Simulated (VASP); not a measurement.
Te2Mo, 3 atoms in the cell. The cell holds a slab with vacuum, 3 atoms: a = 3.561 Å, b = 3.561 Å, c = 31.534 Å, α = 90.00°, β = 90.00°, γ = 120.00°. 

| Item | Value |
| --- | --- |
| Program | VASP 6.6.1 |
| Task | single point |
| Functional | HSE06 |
| Potentials or basis | VASP PAW PBE potentials, release 64 (Mo_sv, Te) |
| Cutoff | 520 eV |
| k mesh | 6 × 6 × 1 |
| Occupations | gaussian, width 0.01 eV |
| Spin | no spin polarisation |
| Dipole correction | yes |
| Grid for exact exchange (PRECFOCK) | Normal |
| Further INCAR settings | ALGO = Normal; EDIFF = 1e-06; NBANDS = 20 |
| Share of exact exchange | 0.25 |
| Screening parameter | 0.2079 1/Å |

Potentials or basis: VASP PAW PBE potentials, release 64 (Mo_sv, Te).

Launch:

```bash
$ cat potpaw_PBE.64/Mo_sv/POTCAR potpaw_PBE.64/Te/POTCAR > POTCAR
$ cp INCAR.step1 INCAR
$ mpirun -np 1 vasp_std > vasp.out
$ cp INCAR.step2 INCAR
$ mpirun -np 1 vasp_std > vasp.out
```

Hardware: 1 thread of Intel(R) Xeon(R) Platinum 8175M CPU @ 2.50GHz (Skylake/Cascade Lake), with other jobs on the host.

Problem. How long does it take, and how much memory?

Solution. It took 35 min on 1 thread of Intel(R) Xeon(R) Platinum 8175M CPU @ 2.50GHz (Skylake/Cascade Lake) (shared host), peak memory 0.64 GiB. Counts: k points 7.
